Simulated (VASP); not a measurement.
# S (P1) in VASP: a series of runs

S is run at these levels: r2SCAN; tasks: single point.

All numbers are computed with VASP 6.6.1; they aren't measurements. Logs are shortened: lines on timing, memory, paths and dates and some standing lists are left out, and cuts for length are marked.

## 1. The cell of the first run

The typed cell holds 6 atoms: a = 6.346 Å, b = 6.346 Å, c = 6.346 Å, α = 115.31°, β = 115.31°, γ = 115.31°.

## 2. Single point, r2SCAN

POSCAR

```
S
1.0
    5.3612126934      3.0952975917      1.3949463270
   -5.3612126934      3.0952975917      1.3949463270
    0.0000000000     -6.1905951835      1.3949463269
S
6
Direct
    0.2483775449      0.1362133696      0.8928589526
    0.8998744089      0.2443936062      0.1568931585
    0.1448192629      0.9181491487      0.2479823860
    0.7125951668      0.8190873045      0.0594561676
    0.0816443756      0.7399786372      0.8548400559
    0.8789507543      0.1229509028      0.7769847072
```

INCAR.step1

```
SYSTEM = S
ALGO = Normal
EDIFF = 1E-4
ENCUT = 520
GGA = PE
ISMEAR = -1
LASPH = .True.
LCHARG = .False.
LREAL = .False.
LWAVE = .True.
NBANDS = 27
NELM = 100
PREC = Accurate
SIGMA = 0.039
```

INCAR.step2

```
SYSTEM = S
ALGO = Normal
EDIFF = 1E-7
ENCUT = 520
ISIF = 2
ISMEAR = -1
ISTART = 1
LASPH = .True.
LCHARG = .True.
LELF = .True.
LMIXTAU = .True.
LREAL = .False.
LVHAR = .True.
LWAVE = .False.
METAGGA = R2SCAN
NBANDS = 27
NELM = 100
PREC = Accurate
SIGMA = 0.039
```

KPOINTS

```
k-points
0
Gamma
  4 4 4
  0 0 0
```

Potentials or basis: VASP PAW PBE potentials, release 64 (S).

On the command line:

```console
> cat potpaw_PBE.64/S/POTCAR > POTCAR
> cp INCAR.step1 INCAR
> mpirun -np 1 vasp_std > vasp.out
> cp INCAR.step2 INCAR
> mpirun -np 1 vasp_std > vasp.out
```

OUTCAR:

```text
SYSTEM = S
   EDIFF = 1E-7
   ENCUT = 520
   ISIF = 2
   ISMEAR = -1
   ISTART = 1
   LASPH = .True.
   LREAL = .False.
   METAGGA = R2SCAN
   NELM = 100
   PREC = Accurate

 ion  position               nearest neighbor table
   1  0.248  0.136  0.893-   6 2.09   5 2.12
   2  0.900  0.244  0.157-   4 2.07   6 2.12
   3  0.145  0.918  0.248-   5 2.00   4 2.10
   4  0.713  0.819  0.059-   2 2.07   3 2.10
   5  0.082  0.740  0.855-   3 2.00   1 2.12
   6  0.879  0.123  0.777-   1 2.09   2 2.12

  LATTYP: Found a trigonal (rhomboedric) cell.
 ALAT       =     6.3458131063
 COS(alpha) =    -0.4275177444

  Lattice vectors:

 A1 = (   5.3612126934,   3.0952975917,   1.3949463270)
 A2 = (  -5.3612126934,   3.0952975917,   1.3949463270)
 A3 = (   0.0000000000,  -6.1905951835,   1.3949463269)

Analysis of symmetry for initial positions (statically):
=====================================================================
 Subroutine PRICEL returns:
 Original cell was already a primitive cell.

 Routine SETGRP: Setting up the symmetry group for a
 trigonal (rhombohedral) supercell.

 Subroutine GETGRP returns: Found  1 space group operations
 (whereof  1 operations were pure point group operations)
 out of a pool of 12 trial point group operations.

The static configuration has the point symmetry C_1 .

Analysis of symmetry for dynamics (positions and initial velocities):
=====================================================================
 Subroutine PRICEL returns:
 Original cell was already a primitive cell.

 Routine SETGRP: Setting up the symmetry group for a
 trigonal (rhombohedral) supercell.

 Subroutine GETGRP returns: Found  1 space group operations
 (whereof  1 operations were pure point group operations)
 out of a pool of 12 trial point group operations.

The dynamic configuration has the point symmetry C_1 .

 Subroutine INISYM returns: Found  1 space group operations
 (whereof  1 operations are pure point group operations),
 and found     1 'primitive' translations

----------------------------------------------------------------------------------------

                                     Primitive cell

  volume of cell :     138.8910

  direct lattice vectors                    reciprocal lattice vectors
     5.361212693  3.095297592  1.394946327     0.093262482  0.053845119  0.238957820
    -5.361212693  3.095297592  1.394946327    -0.093262482  0.053845119  0.238957820
     0.000000000 -6.190595184  1.394946327     0.000000000 -0.107690238  0.238957820

  length of vectors
     6.345813106  6.345813106  6.345813106     0.262103085  0.262103085  0.262103085

  position of ions in fractional coordinates (direct lattice)
     0.248377545  0.136213370  0.892858953
     0.899874409  0.244393606  0.156893158
     0.144819263  0.918149149  0.247982386
     0.712595167  0.819087305  0.059456168
     0.081644376  0.739978637  0.854840056
     0.878950754  0.122950903  0.776984707

  ion indices of the primitive-cell ions
   primitive index   ion index
                 1           1
                 2           2
                 3           3
                 4           4
                 5           5
                 6           6

----------------------------------------------------------------------------------------

 KPOINTS: k-points

Automatic generation of k-mesh.
 Grid dimensions read from file:
 generate k-points for:    4    4    4

 Generating k-lattice:

  Cartesian coordinates                     Fractional coordinates (reciprocal lattice)
     0.023315620  0.013461280  0.059739455     0.250000000 -0.000000000  0.000000000
    -0.023315620  0.013461280  0.059739455    -0.000000000  0.250000000  0.000000000
     0.000000000 -0.026922559  0.059739455     0.000000000  0.000000000  0.250000000

  Length of vectors
     0.065525771  0.065525771  0.065525771

  Shift w.r.t. Gamma in fractional coordinates (k-lattice)
     0.000000000  0.000000000  0.000000000

 Subroutine IBZKPT returns following result:
 ===========================================

 Found     36 irreducible k-points:

 Following reciprocal coordinates:
            Coordinates               Weight
  0.000000  0.000000  0.000000      1.000000
  0.250000  0.000000 -0.000000      2.000000
  0.000000  0.250000 -0.000000      2.000000
  0.000000  0.000000  0.250000      2.000000
  0.500000  0.000000 -0.000000      1.000000
  0.000000  0.500000 -0.000000      1.000000
[... 16 lines left out ...]
  0.250000  0.250000  0.250000      2.000000
  0.500000  0.250000  0.250000      2.000000
 [... further k-points ...]
   k-points           NKPTS =     36   k-points in BZ     NKDIM =     36   number of bands    NBANDS=     27
   number of dos      NEDOS =    301   number of ions     NIONS =      6
   total plane-waves  NPLWV = 110592
   dimension x,y,z NGX =    48 NGY =   48 NGZ =   48
   dimension x,y,z NGXF=    96 NGYF=   96 NGZF=   96
   ions per type =               6
   NGX,Y,Z   is equivalent  to a cutoff of  12.57, 12.57, 12.57 a.u.
   NGXF,Y,Z  is equivalent  to a cutoff of  25.15, 25.15, 25.15 a.u.
 SYSTEM =  S
   PREC   = accura    normal or accurate (medium, high low for compatibility)
   ISTART =      1    job   : 0-new  1-cont  2-samecut
   ICHARG =      0    charge: 1-file 2-atom 10-const
   ISPIN  =      1    spin polarized calculation?
   LNONCOLLINEAR =      F non collinear calculations
   LSORBIT =      F    spin-orbit coupling
   LASPH  =      T    aspherical Exc in radial PAW
   ENCUT  =  520.0 eV  38.22 Ry    6.18 a.u.  11.80 11.80 11.80*2*pi/ulx,y,z
   NELM   =    100;   NELMIN=  2; NELMDL=  0     # of ELM steps
   EDIFF  = 0.1E-06   stopping-criterion for ELM
   LREAL  =      F    real-space projection
   EDIFFG = 0.1E-05   stopping-criterion for IOM
   NSW    =      0    number of steps for IOM
   IBRION =     -1    ionic relax: 0-MD 1-quasi-New 2-CG
   NFREE  =      0    steps in history (QN), initial steepest desc. (CG)
   ISIF   =      2    stress and relaxation
   ISYM   =      2    0-nonsym 1-usesym 2-fastsym
   POTIM  = 0.5000    time-step for ionic-motion
   TEBEG  =    0.0;   TEEND  =   0.0 temperature during run
   PSTRESS=    0.0 pullay stress
   NELECT =      36.0000    total number of electrons
   NUPDOWN=      -1.0000    fix difference up-down
[... 3 lines left out ...]
   EFERMI_NEDOS =   21; number of points for ismear=-14 and -15
   IALGO  =     38    algorithm
   IMIX   =      4    mixing-type and parameters
     AMIX     =   0.40;   BMIX     =  1.00
     AMIX_MAG =   1.60;   BMIX_MAG =  1.00
  volume/ion in A,a.u.               =      23.15       156.21
  Fermi-wavevector in a.u.,A,eV,Ry     =   1.043801  1.972497 14.823819  1.089520
  Thomas-Fermi vector in A             =   2.178526
   LORBIT       =      0    0 simple, 1 ext, 2 COOP (PROOUT), +10 PAW based schemes
   METAGGA = R2SCAN    functional components
   LHFCALC =     F    Hartree Fock is set to
   AEXX    =    0.0000 exact exchange contribution
   IVDW    =     0    specifies the selected vdW correction
   LEPSILON=     F    determine dielectric tensor
   LRPA    =     F    only Hartree local field effects (RPA)
 non-spin polarized calculation
  energy-cutoff  :      520.00
  volume of cell :      138.89
 maximum number of plane-waves:      3791
   NGX = 23   NGY = 23   NGZ = 23

 number of electron      35.9999999 magnetization

 Free energy of the ion-electron system (eV)
  ---------------------------------------------------
  ext. energy  EPLUGINS =         0.00000000
  ---------------------------------------------------
  free energy    TOTEN  =       -47.68546503 eV

  energy without entropy =      -47.68546503  energy(sigma->0) =      -47.68546503

 E-fermi :   3.7955     XC(G=0):  -9.2834

 val. band max:        2.9284553480   @ k =   0.5000   0.5000   0.5000
 cond. band min:       4.8011322587   @ k =   0.5000   0.5000   0.5000
 fundamental gap:      1.8726769106
 Fermi energy:         3.7955244279

 k-point     1 :       0.0000    0.0000    0.0000
  band No.  band energies     occupation
      1     -14.6953      2.00000
      2     -12.7045      2.00000
      3     -12.5227      2.00000
      4      -9.4851      2.00000
      5      -9.3020      2.00000
      6      -6.4274      2.00000
[... 19 lines left out ...]
     26      10.0406      0.00000
     27      10.4023      0.00000

 k-point     2 :       0.2500    0.0000   -0.0000
  band No.  band energies     occupation
      1     -14.5694      2.00000
      2     -12.7520      2.00000
      3     -12.5489      2.00000
      4      -9.4493      2.00000
      5      -9.1350      2.00000
      6      -6.5715      2.00000
[... 19 lines left out ...]
     26      10.1766      0.00000
     27      10.4896      0.00000

 k-point     3 :       0.0000    0.2500   -0.0000
  band No.  band energies     occupation
      1     -14.5687      2.00000
      2     -12.7694      2.00000
      3     -12.5343      2.00000
      4      -9.3327      2.00000
      5      -9.2439      2.00000
      6      -6.6029      2.00000
[... 19 lines left out ...]
     26       9.9886      0.00000
     27      10.4319      0.00000

 k-point     4 :       0.0000    0.0000    0.2500
  band No.  band energies     occupation
      1     -14.5772      2.00000
      2     -12.7015      2.00000
      3     -12.5817      2.00000
      4      -9.4310      2.00000
      5      -9.1700      2.00000
      6      -6.5817      2.00000
[... 19 lines left out ...]
     26      10.1072      0.00000
     27      10.4598      0.00000

 k-point     5 :       0.5000    0.0000   -0.0000
  band No.  band energies     occupation
      1     -14.4287      2.00000
      2     -12.8203      2.00000
      3     -12.5635      2.00000
      4      -9.4145      2.00000
      5      -8.9584      2.00000
      6      -6.7595      2.00000
[... 19 lines left out ...]
     26      10.8595      0.00000
     27      11.3227      0.00000

 k-point     6 :       0.0000    0.5000   -0.0000
  band No.  band energies     occupation
      1     -14.4271      2.00000
      2     -12.8455      2.00000
      3     -12.5448      2.00000
      4      -9.2200      2.00000
      5      -9.1344      2.00000
      6      -6.8261      2.00000
[... 444 lines left out ...]
      1     -14.4608      2.00000
      2     -13.0384      2.00000
      3     -12.7394      2.00000
      4      -9.5136      2.00000
      5      -8.8846      2.00000
      6      -6.2112      2.00000
[... 19 lines left out ...]
     26       9.5577      0.00000
     27      10.7662      0.00000

 k-point    22 :       0.0000    0.5000    0.5000
  band No.  band energies     occupation
      1     -14.4762      2.00000
      2     -13.0077      2.00000
      3     -12.7366      2.00000
      4      -9.4131      2.00000
      5      -9.0538      2.00000
      6      -6.1998      2.00000
[... 19 lines left out ...]
     26       9.4498      0.00000
     27      10.5738      0.00000

 k-point    23 :       0.2500    0.2500    0.2500
  band No.  band energies     occupation
      1     -14.4167      2.00000
      2     -12.9136      2.00000
      3     -12.7540      2.00000
      4      -9.2392      2.00000
      5      -9.0269      2.00000
      6      -6.6318      2.00000
[... 19 lines left out ...]
     26      10.4442      0.00000
     27      10.5383      0.00000

 k-point    24 :       0.5000    0.2500    0.2500
  band No.  band energies     occupation
      1     -14.4629      2.00000
      2     -13.0325      2.00000
      3     -12.7415      2.00000
      4      -9.4478      2.00000
      5      -8.9789      2.00000
      6      -6.1829      2.00000
[... 19 lines left out ...]
     26      10.0270      0.00000
     27      10.3077      0.00000

 [... further k-points ...]

------------------------ aborting loop because EDIFF is reached ----------------------------------------

  FORCE on cell =-STRESS in cart. coord.  units (eV):
  Direction    XX          YY          ZZ          XY          YZ          ZX
  --------------------------------------------------------------------------------------
  -------------------------------------------------------------------------------------
  Total       -0.8772992     -0.8786928      0.6383485     -0.3944653     -0.8633712     -0.1236009
  in kB      -10.1200840    -10.1361600      7.3636683     -4.5503536     -9.9594175     -1.4257976
  external PRESSURE =      -4.2975252 kB  Pullay stress =       0.0000000 kB

 VOLUME and BASIS-vectors are now :
 -----------------------------------------------------------------------------
  energy-cutoff  :      520.00
  volume of cell :      138.89
      direct lattice vectors                 reciprocal lattice vectors
     5.361212693  3.095297592  1.394946327     0.093262482  0.053845119  0.238957820
    -5.361212693  3.095297592  1.394946327    -0.093262482  0.053845119  0.238957820
     0.000000000 -6.190595184  1.394946327     0.000000000 -0.107690238  0.238957820

 POSITION                                       TOTAL-FORCE (eV/Angst)
 -----------------------------------------------------------------------------------
      0.60134     -4.33691      1.78197        -0.338407     -0.685941      0.109993
      3.51417      2.57059      1.81505         0.382141      0.518759     -0.201758
     -4.14599      1.75505      1.82871        -0.236596     -0.530003     -0.074946
     -0.57093      4.37294      2.21955         0.050448      0.432595      0.567760
     -3.52947     -2.74880      2.33858        -0.204056      0.642138     -0.154653
      4.05308     -1.70881      2.48145         0.346469     -0.377549     -0.246396
 -----------------------------------------------------------------------------------
    total drift:                               -0.000373      0.000080     -0.000021

  FREE ENERGIE OF THE ION-ELECTRON SYSTEM (eV)
  ---------------------------------------------------
  free  energy   TOTEN  =       -47.6854650276 eV

  energy  without entropy=      -47.6854650276  energy(sigma->0) =      -47.68546503
```

Wall time 5.1 min (1 thread of Intel Xeon 6975P-C (Granite Rapids), shared host); peak memory 0.37 GiB.

Results:

* Free energy: -47.6855 eV
* Pressure: -0.4 GPa
* Largest force: 0.773 eV/Å
* Band gap on the k mesh: 1.87 eV

Forces in eV/Å, atoms in the order of the input:
```
S   -0.338 -0.686  0.110
S    0.382  0.519 -0.202
S   -0.237 -0.530 -0.075
S    0.050  0.433  0.568
S   -0.204  0.642 -0.155
S    0.346 -0.378 -0.246
```

Stress tensor (GPa, compression positive):
```
-1.01 -0.46 -0.14
-0.46 -1.01 -1.00
-0.14 -1.00  0.74
```

Caveat: the atoms stand as in a frame of molecular dynamics; the PAW data sets were made with another functional, which shifts forces and pressure a little. A k mesh can miss the band edges.

(Part 1 of 2 ends here.)
